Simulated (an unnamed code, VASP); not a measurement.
## KBr: VASP beside the unnamed code

```
CELL_PARAMETERS angstrom
4.04350 0.00000 0.00000
0.00000 4.04350 0.00000
0.00000 0.00000 4.04350
ATOMIC_POSITIONS crystal
K 0.00000 0.00000 0.00000
Br 0.50000 0.50000 0.57728
```

Change from the starting cell: all Br atoms moved +0.312 Å, as atom 2 along Cartesian [0 0 1].

Alike in both runs: task single point; functional PBEsol; k mesh 6 × 6 × 6; occupations gaussian, width 0.05 eV; no spin polarisation.

|  | VASP | unnamed code |
| --- | --- | --- |
| version | VASP 6.6.1 | unnamed code |
| potentials or method | VASP PAW PBE potentials, release 64 (K_sv, Br) | scalar-relativistic, plane waves, PAW |
| plane-wave cutoff (eV) | 520 | 420 |
| valence electrons in the cell | 16 | 16 |

```tsv
	VASP	unnamed code	unnamed code less VASP
gap on the k mesh at the Fermi level (eV)	3.73	3.74	+0.003
least direct gap on the mesh (eV)	4.00	4.01	+0.003
pressure (GPa)	-0.8	-0.8	-0.01
rms of the force components (eV/Å)	0.081	0.079	-0.0024
```

VASP's potentials were made for PBE, not for PBEsol. Atom by atom the forces differ by 0.002 eV/Å (rms over components).
